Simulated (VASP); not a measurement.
# Al30Ga (a cell with a defect) in VASP: further runs

Runs on Al30Ga (a cell with a defect). Level: PBEsol. Tasks: relaxation of the atoms.

All numbers are computed with VASP 6.6.1; they aren't measurements. Logs are shortened: lines on timing, memory, paths and dates and some standing lists are left out, and cuts for length are marked.

**1. The cell of the first run**

The cell holds a defect, 31 atoms: a = 8.100 Å, b = 8.100 Å, c = 8.100 Å, α = 90.00°, β = 90.00°, γ = 90.00°.

**2. Relaxation of the atoms, PBEsol**

File INCAR:

```
SYSTEM = Al30Ga
PREC = Accurate
ENCUT = 520
EDIFF = 1E-6
ISMEAR = 0
SIGMA = 0.15
LREAL = Auto
LASPH = .True.
NELM = 80
ALGO = Normal
ISIF = 2
LWAVE = .False.
LCHARG = .False.
GGA = PS
IBRION = 2
NSW = 80
EDIFFG = -0.03
KPAR = 4
```

File KPOINTS:

```
Automatic mesh
0
Gamma
  3 3 3
  0 0 0
```

File POSCAR:

```
Al30Ga
1.0
    8.1000000000      0.0000000000      0.0000000000
    0.0000000000      8.1000000000      0.0000000000
    0.0000000000      0.0000000000      8.1000000000
Al Ga
30 1
Direct
    0.5000000000      0.0000000000      0.0000000000
    0.7500000000      0.0000000000      0.2500000000
    0.2500000000      0.2500000000      0.0000000000
    0.5000000000      0.5000000000      0.0000000000
    0.7500000000      0.7500000000      0.0000000000
    0.2500000000      0.0000000000      0.2500000000
    0.5000000000      0.2500000000      0.2500000000
    0.7500000000      0.5000000000      0.2500000000
    0.5000000000      0.0000000000      0.5000000000
    0.7500000000      0.2500000000      0.5000000000
    0.7500000000      0.0000000000      0.7500000000
    0.0000000000      0.5000000000      0.0000000000
    0.2500000000      0.7500000000      0.0000000000
    0.0000000000      0.2500000000      0.2500000000
    0.2500000000      0.5000000000      0.2500000000
    0.5000000000      0.7500000000      0.2500000000
    0.0000000000      0.0000000000      0.5000000000
    0.2500000000      0.2500000000      0.5000000000
    0.5000000000      0.5000000000      0.5000000000
    0.7500000000      0.7500000000      0.5000000000
    0.2500000000      0.0000000000      0.7500000000
    0.5000000000      0.2500000000      0.7500000000
    0.7500000000      0.5000000000      0.7500000000
    0.0000000000      0.7500000000      0.2500000000
    0.0000000000      0.5000000000      0.5000000000
    0.2500000000      0.7500000000      0.5000000000
    0.0000000000      0.2500000000      0.7500000000
    0.2500000000      0.5000000000      0.7500000000
    0.5000000000      0.7500000000      0.7500000000
    0.0000000000      0.7500000000      0.7500000000
    1.0000000000      0.0000000000      0.0000000000
```

Potentials or basis: VASP PAW PBE potentials, release 64 (Al, Ga_d).

On the command line:

```sh
> cat potpaw_PBE.64/Al/POTCAR potpaw_PBE.64/Ga_d/POTCAR > POTCAR
> mpirun -np 4 vasp_std > vasp.out
```

OUTCAR:

```text
SYSTEM = Al30Ga
   PREC = Accurate
   ENCUT = 520
   EDIFF = 1E-6
   ISMEAR = 0
   LREAL = Auto
   LASPH = .True.
   NELM = 80
   ISIF = 2
   GGA = PS
   IBRION = 2
   NSW = 80
   EDIFFG = -0.03

 ion  position               nearest neighbor table
   1  0.500  0.000  0.000-   2 2.86   3 2.86   5 2.86   6 2.86   7 2.86  11 2.86  13 2.86  16 2.86
                            21 2.86  22 2.86  29 2.86
   2  0.750  0.000  0.250-   1 2.86   5 2.86   7 2.86   9 2.86  10 2.86  14 2.86  16 2.86  17 2.86
                            20 2.86  24 2.86  31 2.86
   3  0.250  0.250  0.000-   1 2.86   4 2.86   6 2.86   7 2.86  12 2.86  14 2.86  15 2.86  21 2.86
                            22 2.86  27 2.86  28 2.86  31 2.86
   4  0.500  0.500  0.000-   3 2.86   5 2.86   7 2.86   8 2.86  13 2.86  15 2.86  16 2.86  22 2.86
                            23 2.86  28 2.86  29 2.86
   5  0.750  0.750  0.000-   1 2.86   2 2.86   4 2.86   8 2.86  11 2.86  12 2.86  16 2.86  23 2.86
                            24 2.86  29 2.86  30 2.86  31 2.86
   6  0.250  0.000  0.250-   1 2.86   3 2.86   7 2.86   9 2.86  13 2.86  14 2.86  16 2.86  17 2.86
                            18 2.86  24 2.86  26 2.86  31 2.86
   7  0.500  0.250  0.250-   1 2.86   2 2.86   3 2.86   4 2.86   6 2.86   8 2.86   9 2.86  10 2.86
                            15 2.86  18 2.86  19 2.86
   8  0.750  0.500  0.250-   4 2.86   5 2.86   7 2.86  10 2.86  12 2.86  14 2.86  16 2.86  19 2.86
                            20 2.86  24 2.86  25 2.86
   9  0.500  0.000  0.500-   2 2.86   6 2.86   7 2.86  10 2.86  11 2.86  16 2.86  18 2.86  20 2.86
[... 31 lines left out ...]
  25  0.000  0.500  0.500-   8 2.86  10 2.86  14 2.86  15 2.86  18 2.86  20 2.86  23 2.86  24 2.86
                            26 2.86  27 2.86  28 2.86  30 2.86
  26  0.250  0.750  0.500-   6 2.86   9 2.86  15 2.86  16 2.86  17 2.86  19 2.86  21 2.86  24 2.86
                            25 2.86  28 2.86  29 2.86  30 2.86
  27  0.000  0.250  0.750-   3 2.86  10 2.86  11 2.86  12 2.86  17 2.86  18 2.86  21 2.86  23 2.86
                            25 2.86  28 2.86  31 2.86
  28  0.250  0.500  0.750-   3 2.86   4 2.86  12 2.86  13 2.86  18 2.86  19 2.86  22 2.86  25 2.86
                            26 2.86  27 2.86  29 2.86  30 2.86
  29  0.500  0.750  0.750-   1 2.86   4 2.86   5 2.86   9 2.86  11 2.86  13 2.86  19 2.86  20 2.86
                            21 2.86  23 2.86  26 2.86  28 2.86
  30  0.000  0.750  0.750-   5 2.86  11 2.86  12 2.86  13 2.86  17 2.86  20 2.86  21 2.86  23 2.86
                            25 2.86  26 2.86  28 2.86  31 2.86
  31  0.000  0.000  0.000-   2 2.86   3 2.86   5 2.86   6 2.86  11 2.86  13 2.86  14 2.86  21 2.86
                            24 2.86  27 2.86  30 2.86

  LATTYP: Found a simple cubic cell.
 ALAT       =     8.1000000000

  Lattice vectors:

 A1 = (   8.1000000000,   0.0000000000,   0.0000000000)
 A2 = (   0.0000000000,   8.1000000000,   0.0000000000)
 A3 = (   0.0000000000,   0.0000000000,   8.1000000000)

Analysis of symmetry for initial positions (statically):
=====================================================================
 Subroutine PRICEL returns:
 Original cell was already a primitive cell.

 Routine SETGRP: Setting up the symmetry group for a
 simple cubic supercell.

 Subroutine GETGRP returns: Found  4 space group operations
 (whereof  4 operations were pure point group operations)
 out of a pool of 48 trial point group operations.

The static configuration has the point symmetry C_2v.

Analysis of symmetry for dynamics (positions and initial velocities):
=====================================================================
 Subroutine PRICEL returns:
 Original cell was already a primitive cell.

 Routine SETGRP: Setting up the symmetry group for a
 simple cubic supercell.

 Subroutine GETGRP returns: Found  4 space group operations
 (whereof  4 operations were pure point group operations)
 out of a pool of 48 trial point group operations.

The dynamic configuration has the point symmetry C_2v.

[... 42 lines left out ...]
   ISYM   =      2    0-nonsym 1-usesym 2-fastsym
   POTIM  = 0.5000    time-step for ionic-motion
   TEBEG  =    0.0;   TEEND  =   0.0 temperature during run
   PSTRESS=    0.0 pullay stress
   NELECT =     103.0000    total number of electrons
   NUPDOWN=      -1.0000    fix difference up-down
   EMIN   =  10.00;   EMAX   =-10.00  energy-range for DOS
   EFERMI =   0.00;   METHOD = LEGACY
   ISMEAR =     0;   SIGMA  =   0.15  broadening in eV -4-tet -1-fermi 0-gaus
   EFERMI_NEDOS =   21; number of points for ismear=-14 and -15
   IALGO  =     38    algorithm
   IMIX   =      4    mixing-type and parameters
     AMIX     =   0.40;   BMIX     =  1.00
     AMIX_MAG =   1.60;   BMIX_MAG =  1.00
  volume/ion in A,a.u.               =      17.14       115.69
  Fermi-wavevector in a.u.,A,eV,Ry     =   0.947405  1.790335 12.212259  0.897576
  Thomas-Fermi vector in A             =   2.075495
   LORBIT       =      0    0 simple, 1 ext, 2 COOP (PROOUT), +10 PAW based schemes
   GGA     = PS    functional components
   LHFCALC =     F    Hartree Fock is set to
   AEXX    =    0.0000 exact exchange contribution
   IVDW    =     0    specifies the selected vdW correction
   LEPSILON=     F    determine dielectric tensor
   LRPA    =     F    only Hartree local field effects (RPA)
 conjugate gradient relaxation of ions
 non-spin polarized calculation
 Gauss-broadening in eV      SIGMA  =   0.15
  energy-cutoff  :      520.00
  volume of cell :      531.44
 maximum number of plane-waves:     14358
   NGX = 31   NGY = 31   NGZ = 31

--------------------------------------- Ionic step        1  -------------------------------------------

 number of electron     103.0000021 magnetization

 Free energy of the ion-electron system (eV)
  ---------------------------------------------------
  ext. energy  EPLUGINS =         0.00000000
  ---------------------------------------------------
  free energy    TOTEN  =      -125.76511283 eV

  energy without entropy =     -125.66508722  energy(sigma->0) =     -125.71510003

------------------------ aborting loop because EDIFF is reached ----------------------------------------

  FORCE on cell =-STRESS in cart. coord.  units (eV):
  Direction    XX          YY          ZZ          XY          YZ          ZX
  --------------------------------------------------------------------------------------
  -------------------------------------------------------------------------------------
  Total       -7.9618630     -7.9618630     -8.7468950      0.4710183      0.0000000      0.0000000
  in kB      -24.0032599    -24.0032599    -26.3699581      1.4200163      0.0000000      0.0000000
  external PRESSURE =     -24.7921593 kB  Pullay stress =       0.0000000 kB
[... 312 lines left out ...]
--------------------------------------- Ionic step        6  -------------------------------------------

 number of electron     102.9999993 magnetization

 Free energy of the ion-electron system (eV)
  ---------------------------------------------------
  ext. energy  EPLUGINS =         0.00000000
  ---------------------------------------------------
  free energy    TOTEN  =      -125.79539587 eV

  energy without entropy =     -125.69095933  energy(sigma->0) =     -125.74317760

 E-fermi :   7.3653     XC(G=0): -10.1403

 val. band max:        7.3278900245   @ k =  -0.3333   0.3333   0.3333
 cond. band min:       7.3683014513   @ k =   0.3333   0.3333   0.3333
 fundamental gap:      0.0404114269
 Fermi energy:         7.3653262814

 k-point     1 :       0.0000    0.0000    0.0000
  band No.  band energies     occupation
      1      -7.3650      2.00000
      2      -7.3619      2.00000
      3      -7.3592      2.00000
      4      -7.3503      2.00000
      5      -7.3408      2.00000
      6      -3.4906      2.00000
[... 517 lines left out ...]
     62       9.2012      0.00000
     63       9.4456      0.00000
 [bands above 63 left out]

------------------------ aborting loop because EDIFF is reached ----------------------------------------

  FORCE on cell =-STRESS in cart. coord.  units (eV):
  Direction    XX          YY          ZZ          XY          YZ          ZX
  --------------------------------------------------------------------------------------
  -------------------------------------------------------------------------------------
  Total       -8.0062775     -8.0062775     -8.7422317      0.4726020      0.0000000      0.0000000
  in kB      -24.1371596    -24.1371596    -26.3558992      1.4247908      0.0000000      0.0000000
  external PRESSURE =     -24.8767395 kB  Pullay stress =       0.0000000 kB
[... 46 lines left out ...]
  FREE ENERGIE OF THE ION-ELECTRON SYSTEM (eV)
  ---------------------------------------------------
  free  energy   TOTEN  =      -125.7953958735 eV

  energy  without entropy=     -125.6909593329  energy(sigma->0) =     -125.74317760

 reached required accuracy - stopping structural energy minimisation
```

Wall time 3.3 min (4 MPI ranks of Intel Xeon 6975P-C (Granite Rapids), shared host); peak memory 0.65 GiB.

Results:

```
Free energy                  : -125.7954 eV
Energy gained by relaxing    : 1.0 meV/atom
Ionic steps                  : 6
Pressure after relaxing      : -2.5 GPa
Largest force after relaxing : 0.022 eV/Å
Band gap on the k mesh       : zero (an odd number of electrons rules out a gap without spin polarisation)
```

Forces in eV/Å, atoms in the order of the input:
```
Al  -0.004 -0.006  0.000
Al  -0.006 -0.007  0.007
Al   0.002  0.003  0.000
Al   0.000  0.000  0.000
Al  -0.003 -0.002  0.000
Al  -0.005 -0.005  0.000
Al   0.003 -0.007  0.002
Al   0.007 -0.003  0.002
Al  -0.007 -0.004  0.000
Al   0.003 -0.003  0.000
Al  -0.006 -0.007 -0.007
Al   0.006  0.004  0.000
Al  -0.007  0.007  0.000
Al   0.007  0.006  0.007
Al   0.000  0.002  0.001
Al  -0.002  0.000  0.001
Al   0.004 -0.004  0.000
Al   0.006 -0.001  0.000
Al   0.003 -0.003  0.000
Al   0.001 -0.006  0.000
Al  -0.005 -0.005  0.000
Al   0.003 -0.007 -0.002
Al   0.007 -0.003 -0.002
Al   0.005  0.005  0.000
Al   0.004  0.007  0.000
Al  -0.008  0.008  0.000
Al   0.007  0.006 -0.007
Al   0.000  0.002 -0.001
Al  -0.002  0.000 -0.001
Al   0.005  0.005  0.000
Ga  -0.016  0.016  0.000
```

The path:
```csv
step,energy change (eV),largest force (eV/Å),pressure (GPa)
1,0.0000,0.1909,-2.48
2,-0.0148,0.1507,-2.46
3,-0.0282,0.0555,-2.47
4,-0.0285,0.0691,-2.47
5,-0.0293,0.0559,-2.47
6,-0.0303,0.0225,-2.49
```

Final structure:
```yaml
crystal:
  lattice:
    - [8.10000, 0.00000, 0.00000]
    - [0.00000, 8.10000, 0.00000]
    - [0.00000, 0.00000, 8.10000]
  atoms:
    - { symbol: Al, position: [0.50136, 0.00196, 0.00000] }
    - { symbol: Al, position: [0.74944, 0.00165, 0.24814] }
    - { symbol: Al, position: [0.25095, 0.25064, 0.00000] }
    - { symbol: Al, position: [0.50222, 0.49778, 0.00000] }
    - { symbol: Al, position: [0.74936, 0.74905, 0.00000] }
    - { symbol: Al, position: [0.25043, 0.99897, 0.25121] }
    - { symbol: Al, position: [0.50236, 0.25015, 0.24811] }
    - { symbol: Al, position: [0.74985, 0.49764, 0.24811] }
    - { symbol: Al, position: [0.49879, 0.99894, 0.50000] }
    - { symbol: Al, position: [0.74955, 0.25045, 0.50000] }
    - { symbol: Al, position: [0.74944, 0.00165, 0.75186] }
    - { symbol: Al, position: [0.99804, 0.49864, 0.00000] }
    - { symbol: Al, position: [0.25035, 0.74965, 0.00000] }
    - { symbol: Al, position: [0.99835, 0.25056, 0.24814] }
    - { symbol: Al, position: [0.25056, 0.50100, 0.25129] }
    - { symbol: Al, position: [0.49900, 0.74944, 0.25129] }
    - { symbol: Al, position: [0.00103, 0.99897, 0.50000] }
    - { symbol: Al, position: [0.25060, 0.25044, 0.50000] }
    - { symbol: Al, position: [0.49915, 0.50085, 0.50000] }
    - { symbol: Al, position: [0.74956, 0.74940, 0.50000] }
    - { symbol: Al, position: [0.25043, 0.99897, 0.74879] }
    - { symbol: Al, position: [0.50236, 0.25015, 0.75189] }
    - { symbol: Al, position: [0.74985, 0.49764, 0.75189] }
    - { symbol: Al, position: [0.00103, 0.74957, 0.25121] }
    - { symbol: Al, position: [0.00106, 0.50121, 0.50000] }
    - { symbol: Al, position: [0.25020, 0.74980, 0.50000] }
    - { symbol: Al, position: [0.99835, 0.25056, 0.75186] }
    - { symbol: Al, position: [0.25056, 0.50100, 0.74871] }
    - { symbol: Al, position: [0.49900, 0.74944, 0.74871] }
    - { symbol: Al, position: [0.00103, 0.74957, 0.74879] }
    - { symbol: Ga, position: [0.99572, 0.00428, 0.00000] }
```

Levels at points of the mesh, in eV from the Fermi level:
| k point | band 49 | band 50 | band 51 | band 52 | band 53 | band 54 | band 55 | band 56 |
| --- | --- | --- | --- | --- | --- | --- | --- | --- |
| (0.00, 0.00, 0.00) | -0.27 | -0.24 | 0.41 | 0.49 | 0.49 | 0.53 | 0.57 | 0.61 |

Caveat: the PAW data sets were made with another functional, which shifts forces and pressure a little.

**3. Relaxation of the atoms, PBEsol**

File INCAR:

```
SYSTEM = Al30Ga
  PREC = Accurate
  ENCUT = 520
  EDIFF = 1E-7
  ISMEAR = 0
  SIGMA = 0.15
  LREAL = Auto
  LASPH = .True.
  NELM = 80
  ALGO = Normal
  ISIF = 2
  LWAVE = .False.
  LCHARG = .False.
  GGA = PS
  IBRION = 2
  NSW = 80
  EDIFFG = -0.03
  KPAR = 4
```

KPOINTS is that of step 2.

File POSCAR:

```
Al30Ga
1.0
    8.1000000000      0.0000000000      0.0000000000
    0.0000000000      8.1000000000      0.0000000000
    0.0000000000      0.0000000000      8.1000000000
Al Ga
30 1
Direct
    0.5051238000     -0.0011547000     -0.0033141000
    0.7494030000      0.0001004000      0.2491064000
    0.2428366000      0.2451866000      0.0019844000
    0.5020877000      0.4963909000      0.0010879000
    0.7508673000      0.7538514000     -0.0025846000
    0.2554799000     -0.0009998000      0.2554322000
    0.5035257000      0.2464005000      0.2489805000
    0.7511778000      0.5038682000      0.2450269000
    0.4982869000      0.0024203000      0.5018904000
    0.7462550000      0.2468187000      0.5017086000
    0.7463526000      0.0009824000      0.7535009000
    0.0001830000      0.4902418000      0.0044505000
    0.2543670000      0.7553492000      0.0032918000
   -0.0060797000      0.2553470000      0.2513969000
    0.2535900000      0.4995421000      0.2492279000
    0.4992564000      0.7560134000      0.2511389000
   -0.0006208000     -0.0045950000      0.5018626000
    0.2501713000      0.2507050000      0.5037712000
    0.5027992000      0.5001436000      0.5009278000
    0.7504639000      0.7527790000      0.5026806000
    0.2506504000     -0.0030284000      0.7532461000
    0.5034543000      0.2461799000      0.7515599000
    0.7486986000      0.4920542000      0.7499548000
    0.0036245000      0.7474164000      0.2475061000
    0.0038739000      0.4960387000      0.4966239000
    0.2489221000      0.7523952000      0.5024121000
   -0.0018554000      0.2489505000      0.7504196000
    0.2486527000      0.4968969000      0.7460502000
    0.5027165000      0.7492746000      0.7606566000
    0.0023872000      0.7473088000      0.7500900000
    0.7528961000      0.2447254000     -0.0042729000
```

Potentials or basis: VASP PAW PBE potentials, release 64 (Al, Ga_d).

On the command line:

```sh
> cat potpaw_PBE.64/Al/POTCAR potpaw_PBE.64/Ga_d/POTCAR > POTCAR
> mpirun -np 4 vasp_std > vasp.out
```

Wall time 8.6 min (4 MPI ranks of Intel Xeon 6975P-C (Granite Rapids), shared host); peak memory 0.73 GiB.

It converged, with:

| Quantity | Value |
| --- | --- |
| Free energy | -125.7955 eV |
| Energy gained by relaxing | 6.6 meV/atom |
| Ionic steps | 9 |
| Pressure after relaxing | -2.5 GPa |
| Largest force after relaxing | 0.023 eV/Å |
| Band gap on the k mesh | zero (an odd number of electrons rules out a gap without spin polarisation) |

Forces in eV/Å, atoms in the order of the input:
```
Al   0.002 -0.003 -0.002
Al  -0.009  0.002 -0.001
Al   0.008  0.006 -0.003
Al   0.004 -0.008  0.001
Al  -0.005  0.010  0.001
Al   0.002 -0.004 -0.013
Al   0.002  0.002  0.000
Al  -0.008 -0.014  0.009
Al   0.000 -0.001 -0.013
Al   0.002 -0.003  0.004
Al  -0.001  0.001 -0.001
Al  -0.005 -0.001  0.000
Al  -0.005  0.007 -0.009
Al   0.004 -0.005 -0.003
Al   0.006 -0.006 -0.004
Al   0.004 -0.013  0.003
Al  -0.006  0.006 -0.001
Al   0.009 -0.004  0.005
Al   0.010 -0.016  0.003
Al  -0.010  0.004  0.004
Al   0.007  0.013 -0.001
Al   0.016  0.003 -0.002
Al  -0.011  0.000  0.001
Al  -0.015  0.001 -0.006
Al   0.004 -0.006  0.012
Al  -0.011  0.015  0.001
Al   0.006  0.008  0.020
Al   0.013  0.003 -0.009
Al   0.000 -0.003  0.001
Al  -0.011  0.012  0.001
Ga   0.000 -0.008  0.001
```

Stress tensor (GPa, compression positive):
```
-2.42  0.15  0.00
 0.15 -2.41  0.01
 0.00  0.01 -2.62
```

Step by step:
| step | energy change (eV) | largest force (eV/Å) | pressure (GPa) |
| --- | --- | --- | --- |
| 1 | 0.0000 | 0.5449 | -2.29 |
| 2 | -0.1082 | 0.3543 | -2.40 |
| 3 | -0.1824 | 0.1353 | -2.47 |
| 4 | -0.1825 | 0.1373 | -2.47 |
| 5 | -0.1928 | 0.0925 | -2.47 |
| 6 | -0.1993 | 0.0752 | -2.47 |
| 7 | -0.2027 | 0.0472 | -2.48 |
| 8 | -0.2049 | 0.0358 | -2.48 |
| 9 | -0.2061 | 0.0226 | -2.48 |

Final structure:
```cif
data_structure
_symmetry_space_group_name_H-M 'P 1'
_symmetry_Int_Tables_number 1
_cell_length_a 8.1000
_cell_length_b 8.1000
_cell_length_c 8.1000
_cell_angle_alpha 90.000
_cell_angle_beta 90.000
_cell_angle_gamma 90.000
_cell_volume 531.44
loop_
_atom_site_label
_atom_site_type_symbol
_atom_site_fract_x
_atom_site_fract_y
_atom_site_fract_z
_atom_site_occupancy
Al1 Al 0.49968 0.99847 0.00113 1
Al2 Al 0.75241 0.99810 0.24932 1
Al3 Al 0.24862 0.24684 0.00101 1
Al4 Al 0.50064 0.49898 0.00089 1
Al5 Al 0.75272 0.74976 0.00060 1
Al6 Al 0.24806 0.99966 0.24985 1
Al7 Al 0.50055 0.25030 0.25176 1
Al8 Al 0.74957 0.49988 0.25135 1
Al9 Al 0.49973 0.99878 0.50160 1
Al10 Al 0.74886 0.25021 0.50050 1
Al11 Al 0.75189 0.99792 0.75219 1
Al12 Al 0.00163 0.49956 0.00077 1
Al13 Al 0.24881 0.75116 0.00135 1
Al14 Al 0.00098 0.24804 0.24975 1
Al15 Al 0.25182 0.49987 0.25209 1
Al16 Al 0.49998 0.74889 0.25224 1
Al17 Al 0.00098 0.99834 0.50100 1
Al18 Al 0.25196 0.25067 0.50067 1
Al19 Al 0.50037 0.49962 0.50088 1
Al20 Al 0.74981 0.74732 0.50063 1
Al21 Al 0.24771 0.99838 0.75289 1
Al22 Al 0.49945 0.24995 0.75009 1
Al23 Al 0.74972 0.49856 0.74951 1
Al24 Al 0.00133 0.75170 0.24886 1
Al25 Al 0.00087 0.50018 0.50012 1
Al26 Al 0.25165 0.74791 0.50107 1
Al27 Al 0.00120 0.24733 0.75090 1
Al28 Al 0.25126 0.49934 0.74997 1
Al29 Al 0.50014 0.74771 0.74976 1
Al30 Al 0.00080 0.75060 0.75271 1
Ga1 Ga 0.75637 0.24357 0.00036 1
```

Levels at points of the mesh, in eV from the Fermi level:
```tsv
k point	band 49	band 50	band 51	band 52	band 53	band 54	band 55	band 56
(0.00, 0.00, 0.00)	-0.26	-0.24	0.41	0.49	0.49	0.53	0.57	0.61
```

Caveat: the PAW data sets were made with another functional, which shifts forces and pressure a little.

The gap in the log of VASP goes by the Fermi energy; the results here count the filled bands.